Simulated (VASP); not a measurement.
# MoS2 (P6_3/mmc) in VASP: a series of runs

MoS2 is run at these levels: PBE, PBE+D4; tasks: single point.

Everything below comes from runs of VASP 6.6.1. Logs are shortened: lines on timing, memory, paths and dates and some standing lists are left out, and cuts for length are marked.

### Step 1. The cell of the first run

The structure is hexagonal, space group P6_3/mmc (No. 194). Conventional cell: a = 3.211 Å, b = 3.211 Å, c = 12.486 Å, α = 90.00°, β = 90.00°, γ = 120.00°. Within 3.3 Å of Mo (site symmetry -6m2) lie 6 S at 2.44 Å and 6 Mo at 3.21 Å. S (site symmetry 3m) has 3 Mo at 2.44 Å and 7 S at 3.17 to 3.21 Å within 3.3 Å.

### Step 2. Single point, PBE

INCAR

```
SYSTEM = MoS2
ALGO = Normal
EDIFF = 1E-6
ENCUT = 520
GGA = PE
ISIF = 2
ISMEAR = -1
LASPH = .TRUE.
LCHARG = .TRUE.
LELF = .TRUE.
LREAL = .FALSE.
LVHAR = .TRUE.
LWAVE = .FALSE.
NBANDS = 35
NELM = 80
PREC = Accurate
SIGMA = 0.05
```

KPOINTS

```
k-points
0
G
  10 10 3
  0 0 0
```

POSCAR

```
MoS2
1.0
    3.2107021507      0.0000000000      0.0000000000
   -1.6053510754      2.7805496265      0.0000000000
    0.0000000000      0.0000000000     12.4861764927
Mo S
2 4
Direct
    0.6666666667      0.3333333333      0.7500000000
    0.3333333333      0.6666666667      0.2500000000
    0.6666666667      0.3333333333      0.3770000000
    0.3333333333      0.6666666667      0.8770000000
    0.6666666667      0.3333333333      0.1230000000
    0.3333333333      0.6666666667      0.6230000000
```

Potentials or basis: VASP PAW PBE potentials, release 64 (Mo_sv, S).

On the command line:

```sh
cat potpaw_PBE.64/Mo_sv/POTCAR potpaw_PBE.64/S/POTCAR > POTCAR
mpirun -np 1 vasp_std > vasp.out
```

OUTCAR:

```text
SYSTEM = MoS2
   EDIFF = 1E-6
   ENCUT = 520
   GGA = PE
   ISIF = 2
   ISMEAR = -1
   LASPH = .TRUE.
   LREAL = .FALSE.
   NELM = 80
   PREC = Accurate

 ion  position               nearest neighbor table
   1  0.667  0.333  0.750-   4 2.44   6 2.44   4 2.44   6 2.44   4 2.44   6 2.44
   2  0.333  0.667  0.250-   3 2.44   5 2.44   3 2.44   5 2.44   3 2.44   5 2.44
   3  0.667  0.333  0.377-   2 2.44   2 2.44   2 2.44
   4  0.333  0.667  0.877-   1 2.44   1 2.44   1 2.44
   5  0.667  0.333  0.123-   2 2.44   2 2.44   2 2.44
   6  0.333  0.667  0.623-   1 2.44   1 2.44   1 2.44

  LATTYP: Found a hexagonal cell.
 ALAT       =     3.2107021507
 C/A-ratio  =     3.8889239508

  Lattice vectors:

 A1 = (   3.2107021507,   0.0000000000,   0.0000000000)
 A2 = (  -1.6053510754,   2.7805496265,   0.0000000000)
 A3 = (   0.0000000000,   0.0000000000,  12.4861764927)

Analysis of symmetry for initial positions (statically):
=====================================================================
 Subroutine PRICEL returns:
 Original cell was already a primitive cell.

 Routine SETGRP: Setting up the symmetry group for a
 hexagonal supercell.

 Subroutine GETGRP returns: Found 24 space group operations
 (whereof 12 operations were pure point group operations)
 out of a pool of 24 trial point group operations.

The static configuration has the point symmetry D_3d.
 The point group associated with its full space group is D_6h.

Analysis of symmetry for dynamics (positions and initial velocities):
=====================================================================
 Subroutine PRICEL returns:
 Original cell was already a primitive cell.

 Routine SETGRP: Setting up the symmetry group for a
 hexagonal supercell.

 Subroutine GETGRP returns: Found 24 space group operations
 (whereof 12 operations were pure point group operations)
 out of a pool of 24 trial point group operations.

The dynamic configuration has the point symmetry D_3d.
 The point group associated with its full space group is D_6h.

 Subroutine INISYM returns: Found 24 space group operations
 (whereof 12 operations are pure point group operations),
 and found     1 'primitive' translations

----------------------------------------------------------------------------------------

                                     Primitive cell

  volume of cell :     111.4705

  direct lattice vectors                    reciprocal lattice vectors
     3.210702151  0.000000000  0.000000000     0.311458352  0.179820563  0.000000000
    -1.605351075  2.780549627  0.000000000     0.000000000  0.359641127  0.000000000
     0.000000000  0.000000000 12.486176493     0.000000000  0.000000000  0.080088568

  length of vectors
     3.210702151  3.210702151 12.486176493     0.359641127  0.359641127  0.080088568

  position of ions in fractional coordinates (direct lattice)
     0.666666667  0.333333333  0.750000000
     0.333333333  0.666666667  0.250000000
     0.666666667  0.333333333  0.377000000
     0.333333333  0.666666667  0.877000000
     0.666666667  0.333333333  0.123000000
     0.333333333  0.666666667  0.623000000

  ion indices of the primitive-cell ions
   primitive index   ion index
                 1           1
                 2           2
                 3           3
                 4           4
                 5           5
                 6           6

----------------------------------------------------------------------------------------

 KPOINTS: k-points

Automatic generation of k-mesh.
 Grid dimensions read from file:
 generate k-points for:   10   10    3

 Generating k-lattice:

  Cartesian coordinates                     Fractional coordinates (reciprocal lattice)
     0.031145835  0.017982056  0.000000000     0.100000000  0.000000000  0.000000000
     0.000000000  0.035964113  0.000000000     0.000000000  0.100000000  0.000000000
     0.000000000  0.000000000  0.026696189     0.000000000  0.000000000  0.333333333

  Length of vectors
     0.035964113  0.035964113  0.026696189

  Shift w.r.t. Gamma in fractional coordinates (k-lattice)
     0.000000000  0.000000000  0.000000000

 Subroutine IBZKPT returns following result:
 ===========================================

 Found     28 irreducible k-points:

 Following reciprocal coordinates:
            Coordinates               Weight
  0.000000  0.000000  0.000000      1.000000
  0.100000  0.000000  0.000000      6.000000
  0.200000  0.000000  0.000000      6.000000
  0.300000  0.000000  0.000000      6.000000
  0.400000  0.000000  0.000000      6.000000
  0.500000  0.000000  0.000000      3.000000
[... 16 lines left out ...]
  0.300000  0.100000  0.333333     24.000000
  0.400000  0.100000  0.333333     24.000000
 [... further k-points ...]
   k-points           NKPTS =     28   k-points in BZ     NKDIM =     28   number of bands    NBANDS=     35
   number of dos      NEDOS =    301   number of ions     NIONS =      6
   total plane-waves  NPLWV =  55296
   dimension x,y,z NGX =    24 NGY =   24 NGZ =   96
   dimension x,y,z NGXF=    48 NGYF=   48 NGZF=  192
   ions per type =               2   4
   NGX,Y,Z   is equivalent  to a cutoff of  12.43, 12.43, 12.78 a.u.
   NGXF,Y,Z  is equivalent  to a cutoff of  24.85, 24.85, 25.56 a.u.
 SYSTEM =  MoS2
   PREC   = accura    normal or accurate (medium, high low for compatibility)
   ISTART =      0    job   : 0-new  1-cont  2-samecut
   ICHARG =      2    charge: 1-file 2-atom 10-const
   ISPIN  =      1    spin polarized calculation?
   LNONCOLLINEAR =      F non collinear calculations
   LSORBIT =      F    spin-orbit coupling
   LASPH  =      T    aspherical Exc in radial PAW
   ENCUT  =  520.0 eV  38.22 Ry    6.18 a.u.   5.97  5.97 23.22*2*pi/ulx,y,z
   NELM   =     80;   NELMIN=  2; NELMDL= -5     # of ELM steps
   EDIFF  = 0.1E-05   stopping-criterion for ELM
   LREAL  =      F    real-space projection
   EDIFFG = 0.1E-04   stopping-criterion for IOM
   NSW    =      0    number of steps for IOM
   IBRION =     -1    ionic relax: 0-MD 1-quasi-New 2-CG
   NFREE  =      0    steps in history (QN), initial steepest desc. (CG)
   ISIF   =      2    stress and relaxation
   ISYM   =      2    0-nonsym 1-usesym 2-fastsym
   POTIM  = 0.5000    time-step for ionic-motion
   TEBEG  =    0.0;   TEEND  =   0.0 temperature during run
   PSTRESS=    0.0 pullay stress
   NELECT =      52.0000    total number of electrons
   NUPDOWN=      -1.0000    fix difference up-down
   EMIN   =  10.00;   EMAX   =-10.00  energy-range for DOS
   EFERMI =   0.00;   METHOD = LEGACY
   ISMEAR =    -1;   SIGMA  =   0.05  broadening in eV -4-tet -1-fermi 0-gaus
   EFERMI_NEDOS =   21; number of points for ismear=-14 and -15
   IALGO  =     38    algorithm
   IMIX   =      4    mixing-type and parameters
     AMIX     =   0.40;   BMIX     =  1.00
     AMIX_MAG =   1.60;   BMIX_MAG =  1.00
  volume/ion in A,a.u.               =      18.58       125.37
  Fermi-wavevector in a.u.,A,eV,Ry     =   1.269665  2.399319 21.933270  1.612050
  Thomas-Fermi vector in A             =   2.402694
   LORBIT       =      0    0 simple, 1 ext, 2 COOP (PROOUT), +10 PAW based schemes
   GGA     = PE    functional components
   LHFCALC =     F    Hartree Fock is set to
   AEXX    =    0.0000 exact exchange contribution
   IVDW    =     0    specifies the selected vdW correction
   LEPSILON=     F    determine dielectric tensor
   LRPA    =     F    only Hartree local field effects (RPA)
 non-spin polarized calculation
  energy-cutoff  :      520.00
  volume of cell :      111.47
 maximum number of plane-waves:      3052
 NGX is ok and might be reduce to    24

 number of electron      51.9999999 magnetization

 Free energy of the ion-electron system (eV)
  ---------------------------------------------------
  ext. energy  EPLUGINS =         0.00000000
  ---------------------------------------------------
  free energy    TOTEN  =       -43.59013383 eV

  energy without entropy =      -43.59013199  energy(sigma->0) =      -43.59013291

 E-fermi :   7.3790     XC(G=0): -10.6242

 val. band max:        6.9493258474   @ k =   0.0000   0.0000   0.0000
 cond. band min:       7.9197237559   @ k =   0.2000   0.2000   0.0000
 fundamental gap:      0.9703979086
 Fermi energy:         7.3789667553

 k-point     1 :       0.0000    0.0000    0.0000
  band No.  band energies     occupation
      1     -54.5506      2.00000
      2     -54.5506      2.00000
      3     -28.6638      2.00000
      4     -28.6637      2.00000
      5     -28.4849      2.00000
      6     -28.4849      2.00000
[... 27 lines left out ...]
     34       9.2827      0.00000
     35      12.3538      0.00000

 k-point     2 :       0.1000    0.0000    0.0000
  band No.  band energies     occupation
      1     -54.5475      2.00000
      2     -54.5474      2.00000
      3     -28.6575      2.00000
      4     -28.6575      2.00000
      5     -28.5173      2.00000
      6     -28.5173      2.00000
[... 27 lines left out ...]
     34       9.2881      0.00000
     35      13.0104      0.00000

 k-point     3 :       0.2000    0.0000    0.0000
  band No.  band energies     occupation
      1     -54.5393      2.00000
      2     -54.5393      2.00000
      3     -28.6412      2.00000
      4     -28.6411      2.00000
      5     -28.6014      2.00000
      6     -28.6014      2.00000
[... 27 lines left out ...]
     34       9.8154      0.00000
     35      14.0510      0.00000
[... 723 lines left out ...]
 k-point    23 :       0.3000    0.1000    0.3333
  band No.  band energies     occupation
      1     -54.5235      2.00000
      2     -54.5235      2.00000
      3     -28.7469      2.00000
      4     -28.7469      2.00000
      5     -28.6096      2.00000
      6     -28.6096      2.00000
[... 27 lines left out ...]
     34      10.6027      0.00000
     35      13.6501      0.00000

 k-point    24 :       0.4000    0.1000    0.3333
  band No.  band energies     occupation
      1     -54.5178      2.00000
      2     -54.5178      2.00000
      3     -28.7994      2.00000
      4     -28.7994      2.00000
      5     -28.5982      2.00000
      6     -28.5982      2.00000
[... 27 lines left out ...]
     34      10.5748      0.00000
     35      12.7728      0.00000

 [... further k-points ...]

------------------------ aborting loop because EDIFF is reached ----------------------------------------

  FORCE on cell =-STRESS in cart. coord.  units (eV):
  Direction    XX          YY          ZZ          XY          YZ          ZX
  --------------------------------------------------------------------------------------
  -------------------------------------------------------------------------------------
  Total       -2.4442109     -2.4442109     -2.6342132      0.0000000     -0.0000000      0.0000000
  in kB      -35.1308871    -35.1308871    -37.8618097      0.0000000     -0.0000000      0.0000000
  external PRESSURE =     -36.0411947 kB  Pullay stress =       0.0000000 kB

 VOLUME and BASIS-vectors are now :
 -----------------------------------------------------------------------------
  energy-cutoff  :      520.00
  volume of cell :      111.47
      direct lattice vectors                 reciprocal lattice vectors
     3.210702151  0.000000000  0.000000000     0.311458352  0.179820563  0.000000000
    -1.605351075  2.780549627  0.000000000     0.000000000  0.359641127  0.000000000
     0.000000000  0.000000000 12.486176493     0.000000000  0.000000000  0.080088568

 POSITION                                       TOTAL-FORCE (eV/Angst)
 -----------------------------------------------------------------------------------
      1.60535      0.92685      9.36463         0.000000     -0.000000      0.000000
     -0.00000      1.85370      3.12154        -0.000000      0.000000      0.000000
      1.60535      0.92685      4.70729         0.000000      0.000000     -0.661697
     -0.00000      1.85370     10.95038        -0.000000     -0.000000     -0.661697
      1.60535      0.92685      1.53580         0.000000      0.000000      0.661697
     -0.00000      1.85370      7.77889        -0.000000     -0.000000      0.661697
 -----------------------------------------------------------------------------------
    total drift:                               -0.000000      0.000000     -0.000000

  FREE ENERGIE OF THE ION-ELECTRON SYSTEM (eV)
  ---------------------------------------------------
  free  energy   TOTEN  =       -43.5901338312 eV

  energy  without entropy=      -43.5901319918  energy(sigma->0) =      -43.59013291
```

Wall time 66 s (1 thread of AMD EPYC 9R45 (Zen 5), shared host); peak memory 0.23 GiB.

What came out:

| Item | Value |
| --- | --- |
| Free energy | -43.5901 eV |
| Pressure | -3.6 GPa |
| Largest force | 0.662 eV/Å |
| Band gap on the k mesh | 0.97 eV (least direct gap 1.77 eV) |

Forces on the atoms (eV/Å):
```
Mo   0.000  0.000  0.000
Mo   0.000  0.000  0.000
S    0.000  0.000 -0.662
S    0.000  0.000 -0.662
S    0.000  0.000  0.662
S    0.000  0.000  0.662
```

Stress tensor (GPa, compression positive):
```
-3.51  0.00  0.00
 0.00 -3.51  0.00
 0.00  0.00 -3.79
```

Caveat: the cell stands under tension; this functional lacks dispersion, which binds layers or chains, so the pressure and a relaxed spacing across them are unreliable. A k mesh can miss the band edges.

### Step 3. Single point, PBE+D4

This run uses another cell than the first one, of 18.94 Å³/atom.

INCAR

```
SYSTEM = MoS2
  PREC = Accurate
  ENCUT = 520
  EDIFF = 1E-6
  ISMEAR = -1
  SIGMA = 0.05
  LREAL = .FALSE.
  LASPH = .TRUE.
  NELM = 60
  ALGO = Normal
  ISIF = 2
  LWAVE = .FALSE.
  LCHARG = .FALSE.
  GGA = PE
  IVDW = 13
  NBANDS = 35
```

KPOINTS

```
regular mesh
0
G
  10 10 3
  0 0 0
```

Changes to POSCAR since step 2:

```diff
@@ -2,5 +2,5 @@
 1.0
-    3.2107021507      0.0000000000      0.0000000000
-   -1.6053510754      2.7805496265      0.0000000000
-    0.0000000000      0.0000000000     12.4861764927
+    3.2311530343      0.0000000000      0.0000000000
+   -1.6155765171      2.7982606112      0.0000000000
+    0.0000000000      0.0000000000     12.5657084235
 Mo S
```

Potentials or basis: VASP PAW PBE potentials, release 64 (Mo_sv, S).

On the command line:

```sh
cat potpaw_PBE.64/Mo_sv/POTCAR potpaw_PBE.64/S/POTCAR > POTCAR
mpirun -np 1 vasp_std > vasp.out
```

It took 63 s on 1 thread of AMD EPYC 9R45 (Zen 5), shared host; peak memory 0.24 GiB.

The run converged. Its results:

* Free energy: -45.9380 eV
* Pressure: -9.1 GPa
* Largest force: 0.940 eV/Å
* Band gap on the k mesh: 0.98 eV (least direct gap 1.73 eV)
* Dispersion energy per atom: -0.402 eV

Forces on the atoms (eV/Å):
```
Mo   0.000  0.000  0.000
Mo   0.000  0.000  0.000
S    0.000  0.000 -0.940
S    0.000  0.000 -0.940
S    0.000  0.000  0.940
S    0.000  0.000  0.940
```

Stress tensor (GPa, compression positive):
```
-8.92  0.00  0.00
 0.00 -8.92  0.00
 0.00  0.00 -9.56
```

Levels at points of the mesh, in eV from the valence-band top:
| k point | band 24 | band 25 | band 26 | band 27 | band 28 | band 29 |
| --- | --- | --- | --- | --- | --- | --- |
| (0.00, 0.00, 0.00) | -1.13 | -0.95 | 0.00 | 2.03 | 2.03 | 2.06 |
| (0.50, 0.00, 0.00) | -1.45 | -1.24 | -1.13 | 1.53 | 1.57 | 1.91 |

Caveat: the cell stands under tension. A hybrid or GW would open this gap; PBE tends to underestimate it.
